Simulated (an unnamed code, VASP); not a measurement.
## Two plane-wave programs on VN2

```xyz
6
Lattice="-2.2948 2.2948 2.1159 2.2948 -2.2948 2.1159 2.2948 2.2948 -2.1159" Properties=species:S:1:pos:R:3 pbc="T T T"
V     0.0000    0.0000    1.0579
V     0.0000    0.0000    3.1738
N     2.8192    0.5244    0.0000
N     1.7704    0.5244    2.1159
N    -0.5244    1.7704    2.1159
N     0.5244    1.7704    0.0000
```

Alike in both runs: task single point; functional PBEsol; k mesh 18 × 18 × 18; occupations gaussian, width 0.15 eV; no spin polarisation.

|  | VASP | unnamed code |
| --- | --- | --- |
| version | VASP 6.6.1 | unnamed code |
| potentials or method | VASP PAW PBE potentials, release 64 (V_sv, N) | scalar-relativistic, plane waves, PAW |
| plane-wave cutoff (eV) | 520 | 420 |
| valence electrons in the cell | 46 | 46 |

|  | VASP | unnamed code | unnamed code less VASP |
| --- | --- | --- | --- |
| gap on the k mesh at the Fermi level (eV) | none | none | - |
| pressure (GPa) | 5.5 | 4.3 | -1.15 |
| traceless stress, the component that is largest in VASP (GPa) | 112.80 | 112.35 | -0.451 |
| rms of the force components (eV/Å) | 0.240 | 0.261 | +0.0210 |

VASP's potentials were made for PBE, not for PBEsol. Atom by atom the forces differ by 0.021 eV/Å (rms over components). A gap of «none» marks a metal or a gap that the smearing closes.

Time and hardware:

|  | VASP | unnamed code |
| --- | --- | --- |
| wall time | not given | 15 s |
| run on | 1 core | 1 thread |
| processor | Intel Xeon 6975P-C (Granite Rapids) | Intel Xeon 6975P-C (Granite Rapids) |
| launch command | `mpirun -np 1 vasp_std > vasp.out` | `dft run input.yaml --threads 1 --pin off --max-ram 2560MiB --backend cpu --events-out ev --progress --plain --runs-dir out` |

Each run was timed once on a host shared with other jobs, which can slow it. A time includes anything else that the run computed. The unnamed code was a development build.
